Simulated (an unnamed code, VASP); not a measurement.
## One calculation of TaGe4Pt, two programs

The input INCAR:

```
ALGO     = Normal         # electronic algorithm
EDIFF    = 1E-6           # SCF threshold, eV
EDIFFG   = -0.08          # ionic threshold
ENCUT    = 600            # plane-wave cutoff, eV
GGA      = PE             # functional
IBRION   = 2              # ionic algorithm
ISIF     = 3              # what is computed and relaxed
ISMEAR   = 0              # smearing method
LASPH    = T              # aspherical terms in the spheres
LCHARG   = F              # write CHGCAR
LREAL    = F              # projectors in reciprocal space
LWAVE    = F              # write WAVECAR
NELM     = 60             # most SCF steps
NSW      = 36             # ionic steps
PREC     = Accurate       # precision mode
SIGMA    = 0.2            # smearing width, eV
```

The input KPOINTS:

```
k-points
0
Gamma
  4 4 2
```

Contents of POSCAR:

```
TaGe4Pt
1.0
    4.2701878100      0.0000000000      0.0000000000
   -2.1350939100      3.6980911200      0.0000000000
    0.0000000000      0.0000000000      7.5487521200
Ta Ge Pt
1 4 1
Direct
    0.0000000000      0.0000000000      0.0000000000
    0.6666666700      0.3333333300      0.0000000000
    0.6666666700      0.3333333300      0.5000000000
    0.0000000000      0.0000000000      0.2616015400
    0.0000000000      0.0000000000      0.7383984600
    0.0000000000      0.0000000000      0.5000000000
```

Input for the unnamed code:

```yaml
crystal:
  lattice:
    - [4.27018781, 0.0, 0.0]
    - [-2.13509391, 3.69809112, 0.0]
    - [0.0, 0.0, 7.54875212]
  atoms:
    - { symbol: Ta, position: [0.0, 0.0, 0.0] }
    - { symbol: Ge, position: [0.66666667, 0.33333333, 0.0] }
    - { symbol: Ge, position: [0.66666667, 0.33333333, 0.5] }
    - { symbol: Ge, position: [0.0, 0.0, 0.26160154] }
    - { symbol: Ge, position: [0.0, 0.0, 0.73839846] }
    - { symbol: Pt, position: [0.0, 0.0, 0.5] }
basis:
  ecutwfc: 420
kpoints:
  mp_grid: { grid: [4, 4, 2] }
hamiltonian:
  xc: pbe
scf:
  occupations: { method: gaussian, width: 0.2 }
  lower_state_search: "off"
output:
  forces: true
  stress: true
  eigenvalues: true
relax:
  adjacent_minimum: "off"
  f_tol: 0.08
  max_steps: 16
  cell: { stress_tol: 0.8 }
```

Alike in both runs: task relaxation of cell and atoms; functional PBE; k mesh 4 × 4 × 2; occupations gaussian, width 0.2 eV; no spin polarisation.

|  | VASP | unnamed code |
| --- | --- | --- |
| version | VASP 6.6.1 | unnamed code |
| potentials or method | VASP PAW PBE potentials, release 64 (Ta_pv, Ge_d, Pt), cutoff 600 eV | scalar-relativistic, plane waves, PAW |
| valence electrons in the cell | 77 | 87 |

The unnamed code gave:

| Property | Result |
| --- | --- |
| gap on the k mesh at the Fermi level, each at its own relaxed structure (eV) | none |
| relaxed volume (Å³/atom) | 26.69 |
| relaxed cell length with the largest relative difference (Å) | 9.753 |

Problem. Which values does VASP return?

Solution. gap on the k mesh at the Fermi level, each at its own relaxed structure (eV): none; relaxed volume (Å³/atom): 26.66; relaxed cell length with the largest relative difference (Å): 9.741.

A gap of «none» marks a metal or a gap that the smearing closes. VASP's potentials hold 77 valence electrons a cell and the unnamed code's 87, so a difference there can come from the potentials and not from the codes.

The k mesh is coarse, so the values compare programs but aren't converged. Spin-orbit coupling is off throughout. Noted on VASP's run: the volume moved by over 15 %.

Time and hardware:

- unnamed code: 64 s of wall time on 1 thread of an Intel Xeon at 2.7 GHz, started by `dft run input.yaml --threads 1 --pin off --max-ram 2560MiB --backend cpu --events-out ev --progress --plain --runs-dir out`.

Each time is that of a single run on a host shared with other jobs, which can slow it. The unnamed code's time covers its whole relaxation, of 12 steps. The unnamed code was a development build.
